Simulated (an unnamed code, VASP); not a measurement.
## Two plane-wave programs on TiPt8

```
CELL_PARAMETERS angstrom
-4.15062 4.15062 1.94079
4.15062 -4.15062 1.94079
4.15062 4.15062 -1.94079
ATOMIC_POSITIONS crystal
Ti 0.00000 0.00000 0.00000
Pt 0.33804 0.33804 0.67609
Pt 0.33804 0.66196 0.00000
Pt 0.66196 0.66196 0.32391
Pt 0.66196 0.33804 0.00000
Pt 0.00000 0.32915 0.32915
Pt 0.32915 0.00000 0.32915
Pt 0.00000 0.67085 0.67085
Pt 0.67085 0.00000 0.67085
```

Alike in both runs: functional r2SCAN; k mesh 9 × 9 × 9; occupations fermi-dirac, width 0.1 eV; no spin polarisation.

The unnamed code relaxed the structure, and its values are those at the end. VASP's run is a single point on that final structure, the one shown.

|  | VASP | unnamed code |
| --- | --- | --- |
| version | VASP 6.6.1 | unnamed code |
| potentials or method | VASP PAW PBE potentials, release 64 (Ti_sv, Pt) | PAW plane waves |
| plane-wave cutoff (eV) | 520 | 500 |
| valence electrons in the cell | 92 | 156 |

VASP gave:

```
pressure (GPa)                     : 6.5
rms of the force components (eV/Å) : 0.007
```

Question: What did the unnamed code give for the same quantities?

Answer: Pressure (GPa): 5.6; rms of the force components (eV/Å): 0.000.

VASP's potentials were made for PBE, not for r2SCAN. VASP's potentials hold 92 valence electrons a cell and the unnamed code's 156, so a difference there can come from the potentials and not from the codes. The unnamed code's warnings: stress scf threshold loose.

Neither program's run includes spin-orbit coupling.

Cost of the runs:

- unnamed code: 197 s of wall time on 4 threads of an Intel Xeon Platinum 8259CL (Skylake/Cascade Lake), started by `dft run input.yaml --threads 4 --pin off --max-ram 10240MiB --backend cpu --events-out ev --progress --plain --runs-dir out`.

Each time is that of a single run on a host shared with other jobs, which can slow it. The unnamed code's time covers its whole relaxation, of 5 steps. The unnamed code was a development build. These times show the scale of the cost.
